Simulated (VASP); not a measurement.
# LuAsRh in VASP: a series of runs

Runs on LuAsRh. Level: LDA. Tasks: single point.

Everything below comes from runs of VASP 6.6.1. Logs are shortened: lines on timing, memory, paths and dates and some standing lists are left out, and cuts for length are marked.

## (1) The cell of the first run

The cell holds a slab with vacuum, 12 atoms: a = 4.060 Å, b = 7.477 Å, c = 16.957 Å, α = 90.00°, β = 90.00°, γ = 82.35°.

## (2) Single point, LDA

File INCAR:

```
SYSTEM = LuAsRh
PREC = Accurate
ENCUT = 520
EDIFF = 1E-6
ISMEAR = 1
SIGMA = 0.15
LREAL = .False.
LASPH = .True.
NELM = 100
ALGO = Fast
ISIF = 2
LWAVE = .False.
LCHARG = .False.
GGA = CA
NBANDS = 102
```

File KPOINTS:

```
regular mesh
0
Gamma
  4 2 1
  0 0 0
```

File POSCAR:

```
LuAsRh
1.0
    4.0597280000      0.0000000000      0.0000000000
    0.9951190000      7.4102230000      0.0000000000
    0.0000000000      0.0000000000     16.9565230000
As Rh Lu
4 4 4
Direct
    0.0152348124      0.8988149210      0.1541694014
    0.0770332967      0.7700704824      0.3764134900
    0.3074755794      0.3559250511      0.2082943537
    0.3548554093      0.2193210650      0.4328458729
    0.1879397540      0.5817411973      0.1132762300
    0.2426758079      0.4351029652      0.3394089107
    0.4579921665      0.0635013278      0.1643074468
    0.5085434668      0.9321295729      0.3951992988
    0.5664031335      0.8221733678      0.0169416218
    0.6616974709      0.6763816689      0.2453835612
    0.8468644814      0.2792887609      0.0777835763
    0.9317598004      0.1385167491      0.3075749669
```

Potentials or basis: VASP PAW PBE potentials, release 64 (As, Rh_pv, Lu).

Run with:

```console
$ cat potpaw_PBE.64/As/POTCAR potpaw_PBE.64/Rh_pv/POTCAR potpaw_PBE.64/Lu/POTCAR > POTCAR
$ mpirun -np 1 vasp_std > vasp.out
```

OUTCAR:

```text
SYSTEM = LuAsRh
   PREC = Accurate
   ENCUT = 520
   EDIFF = 1E-6
   ISMEAR = 1
   LREAL = .False.
   LASPH = .True.
   NELM = 100
   ISIF = 2
   GGA = CA

 ion  position               nearest neighbor table
   1  0.015  0.899  0.154-   7 2.32   7 2.43   5 2.48  10 2.80   9 3.06  11 3.12  12 3.15   9 3.23
                            10 3.30
   2  0.077  0.770  0.376-   8 2.28   8 2.48   6 2.58  10 2.93  12 2.98  10 3.26
   3  0.307  0.356  0.208-   6 2.31   7 2.31   5 2.34  12 2.91  11 3.00  10 3.02  11 3.11  12 3.29

   4  0.355  0.219  0.433-   8 2.25   6 2.26  12 2.85  12 3.16
   5  0.188  0.582  0.113-   3 2.34   1 2.48  11 2.87   9 3.00  10 3.10  10 3.11  11 3.32   9 3.33

   6  0.243  0.435  0.339-   4 2.26   3 2.31   2 2.58  12 2.75  10 3.08  10 3.20  12 3.37
   7  0.458  0.064  0.164-   3 2.31   1 2.32   1 2.43  11 2.82   9 3.08  11 3.14  12 3.19  10 3.21
                            12 3.23
   8  0.509  0.932  0.395-   4 2.25   2 2.28   2 2.48  12 2.87  12 3.02  10 3.19
   9  0.566  0.822  0.017-   5 3.00   1 3.06   7 3.08   1 3.23   5 3.33
  10  0.662  0.676  0.245-   1 2.80   2 2.93   3 3.02   6 3.08   5 3.10   5 3.11   8 3.19   6 3.20
                             7 3.21   2 3.26   1 3.30
  11  0.847  0.279  0.078-   7 2.82   5 2.87   3 3.00   3 3.11   1 3.12   7 3.14   5 3.32
  12  0.932  0.139  0.308-   6 2.75   4 2.85   8 2.87   3 2.91   2 2.98   8 3.02   1 3.15   4 3.16
                             7 3.19   7 3.23   3 3.29   6 3.37

  LATTYP: Found a simple monoclinic cell.
 ALAT       =     4.0597280000
 B/A-ratio  =     4.1767633201
 C/A-ratio  =     1.8416853836
 COS(beta)  =    -0.1330952756

  Lattice vectors:

 A1 = (   4.0597280000,   0.0000000000,   0.0000000000)
 A2 = (   0.0000000000,   0.0000000000,  16.9565230000)
 A3 = (  -0.9951190000,  -7.4102230000,   0.0000000000)

Analysis of symmetry for initial positions (statically):
=====================================================================
 Subroutine PRICEL returns:
 Original cell was already a primitive cell.

 Routine SETGRP: Setting up the symmetry group for a
 simple monoclinic supercell.

 Subroutine GETGRP returns: Found  1 space group operations
 (whereof  1 operations were pure point group operations)
 out of a pool of  4 trial point group operations.

The static configuration has the point symmetry C_1 .

Analysis of symmetry for dynamics (positions and initial velocities):
=====================================================================
 Subroutine PRICEL returns:
 Original cell was already a primitive cell.

 Routine SETGRP: Setting up the symmetry group for a
 simple monoclinic supercell.

 Subroutine GETGRP returns: Found  1 space group operations
 (whereof  1 operations were pure point group operations)
 out of a pool of  4 trial point group operations.

The dynamic configuration has the point symmetry C_1 .

 Subroutine INISYM returns: Found  1 space group operations
 (whereof  1 operations are pure point group operations),
 and found     1 'primitive' translations

----------------------------------------------------------------------------------------

                                     Primitive cell

  volume of cell :     510.1114

  direct lattice vectors                    reciprocal lattice vectors
     4.059728000  0.000000000  0.000000000     0.246321921 -0.033078576  0.000000000
     0.995119000  7.410223000  0.000000000     0.000000000  0.134948705  0.000000000
     0.000000000  0.000000000 16.956523000     0.000000000  0.000000000  0.058974355

  length of vectors
     4.059728000  7.476741719 16.956523000     0.248533058  0.134948705  0.058974355

  position of ions in fractional coordinates (direct lattice)
     0.015234812  0.898814921  0.154169401
     0.077033297  0.770070482  0.376413490
     0.307475579  0.355925051  0.208294354
     0.354855409  0.219321065  0.432845873
     0.187939754  0.581741197  0.113276230
     0.242675808  0.435102965  0.339408911
     0.457992166  0.063501328  0.164307447
     0.508543467  0.932129573  0.395199299
     0.566403134  0.822173368  0.016941622
     0.661697471  0.676381669  0.245383561
     0.846864481  0.279288761  0.077783576
     0.931759800  0.138516749  0.307574967

  ion indices of the primitive-cell ions
   primitive index   ion index
                 1           1
                 2           2
                 3           3
                 4           4
                 5           5
                 6           6
                 7           7
                 8           8
                 9           9
                10          10
                11          11
                12          12

----------------------------------------------------------------------------------------

 KPOINTS: regular mesh

Automatic generation of k-mesh.
 Grid dimensions read from file:
 generate k-points for:    4    2    1

 Generating k-lattice:

  Cartesian coordinates                     Fractional coordinates (reciprocal lattice)
     0.061580480 -0.008269644  0.000000000     0.250000000  0.000000000  0.000000000
     0.000000000  0.067474353  0.000000000     0.000000000  0.500000000  0.000000000
     0.000000000  0.000000000  0.058974355     0.000000000  0.000000000  1.000000000

  Length of vectors
     0.062133265  0.067474353  0.058974355

  Shift w.r.t. Gamma in fractional coordinates (k-lattice)
     0.000000000  0.000000000  0.000000000

 Subroutine IBZKPT returns following result:
 ===========================================

 Found      6 irreducible k-points:

 Following reciprocal coordinates:
            Coordinates               Weight
  0.000000  0.000000  0.000000      1.000000
  0.250000  0.000000  0.000000      2.000000
  0.500000  0.000000  0.000000      1.000000
  0.000000  0.500000  0.000000      1.000000
  0.250000  0.500000  0.000000      2.000000
  0.500000  0.500000  0.000000      1.000000
   k-points           NKPTS =      6   k-points in BZ     NKDIM =      6   number of bands    NBANDS=    102
   number of dos      NEDOS =    301   number of ions     NIONS =     12
   total plane-waves  NPLWV = 211680
   dimension x,y,z NGX =    30 NGY =   56 NGZ =  126
   dimension x,y,z NGXF=    60 NGYF=  112 NGZF=  252
   ions per type =               4   4   4
   NGX,Y,Z   is equivalent  to a cutoff of  12.29, 12.45, 12.35 a.u.
   NGXF,Y,Z  is equivalent  to a cutoff of  24.57, 24.90, 24.71 a.u.
 SYSTEM =  LuAsRh
   PREC   = accura    normal or accurate (medium, high low for compatibility)
   ISTART =      0    job   : 0-new  1-cont  2-samecut
   ICHARG =      2    charge: 1-file 2-atom 10-const
   ISPIN  =      1    spin polarized calculation?
   LNONCOLLINEAR =      F non collinear calculations
   LSORBIT =      F    spin-orbit coupling
   LASPH  =      T    aspherical Exc in radial PAW
   ENCUT  =  520.0 eV  38.22 Ry    6.18 a.u.   7.55 13.90 31.53*2*pi/ulx,y,z
   NELM   =    100;   NELMIN=  2; NELMDL= -5     # of ELM steps
   EDIFF  = 0.1E-05   stopping-criterion for ELM
   LREAL  =      F    real-space projection
   EDIFFG = 0.1E-04   stopping-criterion for IOM
   NSW    =      0    number of steps for IOM
   IBRION =     -1    ionic relax: 0-MD 1-quasi-New 2-CG
   NFREE  =      0    steps in history (QN), initial steepest desc. (CG)
   ISIF   =      2    stress and relaxation
   ISYM   =      2    0-nonsym 1-usesym 2-fastsym
   POTIM  = 0.5000    time-step for ionic-motion
   TEBEG  =    0.0;   TEEND  =   0.0 temperature during run
   PSTRESS=    0.0 pullay stress
   NELECT =     180.0000    total number of electrons
   NUPDOWN=      -1.0000    fix difference up-down
   EMIN   =  10.00;   EMAX   =-10.00  energy-range for DOS
   EFERMI =   0.00;   METHOD = LEGACY
   ISMEAR =     1;   SIGMA  =   0.15  broadening in eV -4-tet -1-fermi 0-gaus
   EFERMI_NEDOS =   21; number of points for ismear=-14 and -15
   IALGO  =     68    algorithm
   IMIX   =      4    mixing-type and parameters
     AMIX     =   0.40;   BMIX     =  1.00
     AMIX_MAG =   1.60;   BMIX_MAG =  1.00
  volume/ion in A,a.u.               =      42.51       286.87
  Fermi-wavevector in a.u.,A,eV,Ry     =   1.156851  2.186131 18.208726  1.338304
  Thomas-Fermi vector in A             =   2.293467
   LORBIT       =      0    0 simple, 1 ext, 2 COOP (PROOUT), +10 PAW based schemes
   GGA     = CA    functional components
   LHFCALC =     F    Hartree Fock is set to
   AEXX    =    0.0000 exact exchange contribution
   IVDW    =     0    specifies the selected vdW correction
   LEPSILON=     F    determine dielectric tensor
   LRPA    =     F    only Hartree local field effects (RPA)
 non-spin polarized calculation
 RMM-DIIS sequential band-by-band and
 Methfessel and Paxton  Order N= 1 SIGMA  =   0.15
  energy-cutoff  :      520.00
  volume of cell :      510.11
 maximum number of plane-waves:     13774
   NGX = 15   NGY = 27   NGZ = 63

 number of electron     180.0000006 magnetization

 Free energy of the ion-electron system (eV)
  ---------------------------------------------------
  ext. energy  EPLUGINS =         0.00000000
  ---------------------------------------------------
  free energy    TOTEN  =       -80.65007385 eV

  energy without entropy =      -80.66445980  energy(sigma->0) =      -80.65486916

 E-fermi :   0.4384     XC(G=0):  -6.7102

 val. band max:        0.3916358723   @ k =   0.0000   0.0000   0.0000
 cond. band min:       0.4861724783   @ k =   0.5000   0.0000   0.0000
 fundamental gap:      0.0945366059
 Fermi energy:         0.4383523926

 k-point     1 :       0.0000    0.0000    0.0000
  band No.  band energies     occupation
      1     -56.8097      2.00000
      2     -56.2079      2.00000
      3     -55.6251      2.00000
      4     -55.3581      2.00000
      5     -45.8245      2.00000
      6     -45.7819      2.00000
[... 619 lines left out ...]
    101       2.5359     -0.00000
    102       3.0098     -0.00000

------------------------ aborting loop because EDIFF is reached ----------------------------------------

  FORCE on cell =-STRESS in cart. coord.  units (eV):
  Direction    XX          YY          ZZ          XY          YZ          ZX
  --------------------------------------------------------------------------------------
  -------------------------------------------------------------------------------------
  Total      -11.7874370     -8.7713161     -8.9171105      5.8765360     -0.7492189      1.6742819
  in kB      -37.0224326    -27.5492846    -28.0072012     18.4572488     -2.3531752      5.2586484
  external PRESSURE =     -30.8596394 kB  Pullay stress =       0.0000000 kB

 VOLUME and BASIS-vectors are now :
 -----------------------------------------------------------------------------
  energy-cutoff  :      520.00
  volume of cell :      510.11
      direct lattice vectors                 reciprocal lattice vectors
     4.059728000  0.000000000  0.000000000     0.246321921 -0.033078576  0.000000000
     0.995119000  7.410223000  0.000000000     0.000000000  0.134948705  0.000000000
     0.000000000  0.000000000 16.956523000     0.000000000  0.000000000  0.058974355

 POSITION                                       TOTAL-FORCE (eV/Angst)
 -----------------------------------------------------------------------------------
      0.95628      6.66042      2.61418        -0.334119     -0.480006     -0.625382
      1.07905      5.70639      6.38266        -1.036624     -0.835920     -0.756226
      1.60245      2.63748      3.53195         0.430255      0.476988     -0.292847
      1.65887      1.62522      7.33956         0.555461      0.093297      0.211038
      1.34189      4.31083      1.92077        -0.148136      0.719937     -1.258995
      1.41818      3.22421      5.75520        -0.065291      1.888927      0.387422
      1.92251      0.47056      2.78608         0.707038     -0.248390     -0.465133
      2.99213      6.90729      6.70121         1.208661     -1.041912     -0.079862
      3.11760      6.09249      0.28727        -0.126896     -0.734193      2.266835
      3.35939      5.01214      4.16085        -0.414990     -0.083671      0.169652
      3.71596      2.06959      1.31894         0.008879      0.470535      1.006878
      3.92053      1.02644      5.21540        -0.784238     -0.225592     -0.563381
 -----------------------------------------------------------------------------------
    total drift:                                0.004140      0.000929      0.002210

  FREE ENERGIE OF THE ION-ELECTRON SYSTEM (eV)
  ---------------------------------------------------
  free  energy   TOTEN  =       -80.6500738470 eV

  energy  without entropy=      -80.6644597974  energy(sigma->0) =      -80.65486916
```

Wall time 41 min (1 thread of Intel Xeon 6975P-C (Granite Rapids), shared host); peak memory 0.52 GiB.

Results:

| Item | Value |
| --- | --- |
| Free energy | -80.6501 eV |
| Largest force | 2.386 eV/Å |
| Band gap on the k mesh | zero (bands 90 and 91 overlap by 0.23 eV) |

Forces in eV/Å, atoms in the order of the input:
```
As  -0.334 -0.480 -0.625
As  -1.037 -0.836 -0.756
As   0.430  0.477 -0.293
As   0.555  0.093  0.211
Rh  -0.148  0.720 -1.259
Rh  -0.065  1.889  0.387
Rh   0.707 -0.248 -0.465
Rh   1.209 -1.042 -0.080
Lu  -0.127 -0.734  2.267
Lu  -0.415 -0.084  0.170
Lu   0.009  0.471  1.007
Lu  -0.784 -0.226 -0.563
```

Levels at points of the mesh, in eV from the Fermi level:
| k point | band 87 | band 88 | band 89 | band 90 | band 91 | band 92 | band 93 | band 94 |
| --- | --- | --- | --- | --- | --- | --- | --- | --- |
| (0.00, 0.00, 0.00) | -0.46 | -0.24 | -0.05 | 0.15 | 0.49 | 0.62 | 0.90 | 1.13 |
| (0.50, 0.00, 0.00) | -0.90 | -0.68 | -0.53 | -0.23 | 0.05 | 0.13 | 0.22 | 0.27 |
| (0.00, 0.50, 0.00) | -0.66 | -0.48 | -0.35 | -0.22 | 0.27 | 0.73 | 0.85 | 0.96 |
| (0.50, 0.50, 0.00) | -0.94 | -0.69 | -0.27 | -0.16 | -0.08 | 0.13 | 0.25 | 0.42 |

Caveat: the k points lie up to 0.42 Å⁻¹ apart; the PAW data sets were made with another functional, which shifts forces and pressure a little; spin-orbit coupling is left out, which moves the levels of the heavy elements.

## (3) Single point, LDA

File INCAR:

```
  PREC = Accurate
  ENCUT = 520
  EDIFF = 1E-6
  ISMEAR = 1
  SIGMA = 0.15
  LREAL = F
  LASPH = T
  NELM = 100
  ALGO = Fast
  ISIF = 2
  LWAVE = F
  LCHARG = F
  GGA = CA
  NBANDS = 102
```

File KPOINTS:

```
regular mesh
0
Gamma
  4 2 1
```

File POSCAR:

```
LuAsRh
1.0
    4.0597280000      0.0000000000      0.0000000000
    0.9951190000      7.4102230000      0.0000000000
    0.0000000000      0.0000000000     16.9565230000
As Rh Lu
4 4 4
Direct
    0.0025714068      0.9002418686      0.1545363988
    0.0738009854      0.7718343969      0.3754671285
    0.3043543873      0.3515227544      0.2090589562
    0.3576958156      0.2177209782      0.4340397498
    0.1883779120      0.5837250782      0.1119306712
    0.2464337498      0.4365668887      0.3395361183
    0.4567592729      0.0632774479      0.1653538287
    0.5092683377      0.9327156551      0.3954253475
    0.5653466047      0.8223454274      0.0177916782
    0.6622997545      0.6773914901      0.2443216690
    0.8522689778      0.2789523338      0.0769803456
    0.9315677214      0.1366343496      0.3079676771
```

Potentials or basis: VASP PAW PBE potentials, release 64 (As, Rh_pv, Lu).

Run with:

```console
$ cat potpaw_PBE.64/As/POTCAR potpaw_PBE.64/Rh_pv/POTCAR potpaw_PBE.64/Lu/POTCAR > POTCAR
$ mpirun -np 1 vasp_std > vasp.out
```

Run time: 45 min. Hardware: 1 thread of Intel Xeon 6975P-C (Granite Rapids), shared host; peak memory 0.51 GiB.

It converged, with:

| Property | Result |
| --- | --- |
| Free energy | -80.6631 eV |
| Largest force | 2.352 eV/Å |
| Band gap on the k mesh | zero (bands 90 and 91 overlap by 0.24 eV) |

Forces on the atoms (eV/Å):
```
As   0.363 -0.415 -0.685
As  -0.848 -0.893 -0.700
As   0.428  1.238 -0.498
As   0.455  0.498 -0.035
Rh  -0.140  0.448 -0.914
Rh  -0.075  1.573  0.569
Rh   0.205 -0.572 -0.619
Rh   1.050 -1.240 -0.141
Lu  -0.139 -0.791  2.210
Lu  -0.547 -0.283  0.239
Lu  -0.019  0.509  1.063
Lu  -0.732 -0.071 -0.490
```

Levels at points of the mesh, in eV from the Fermi level:
```csv
k point,band 88,band 89,band 90,band 91,band 92,band 93
"(0.00, 0.00, 0.00)",-0.23,-0.05,0.16,0.50,0.62,0.90
"(0.50, 0.00, 0.00)",-0.68,-0.51,-0.22,0.04,0.14,0.20
"(0.00, 0.50, 0.00)",-0.50,-0.34,-0.21,0.29,0.71,0.88
"(0.50, 0.50, 0.00)",-0.69,-0.28,-0.16,-0.09,0.13,0.25
```

Caveat: the k points lie up to 0.42 Å⁻¹ apart; the PAW data sets were made with another functional, which shifts forces and pressure a little; spin-orbit coupling is left out, which moves the levels of the heavy elements.
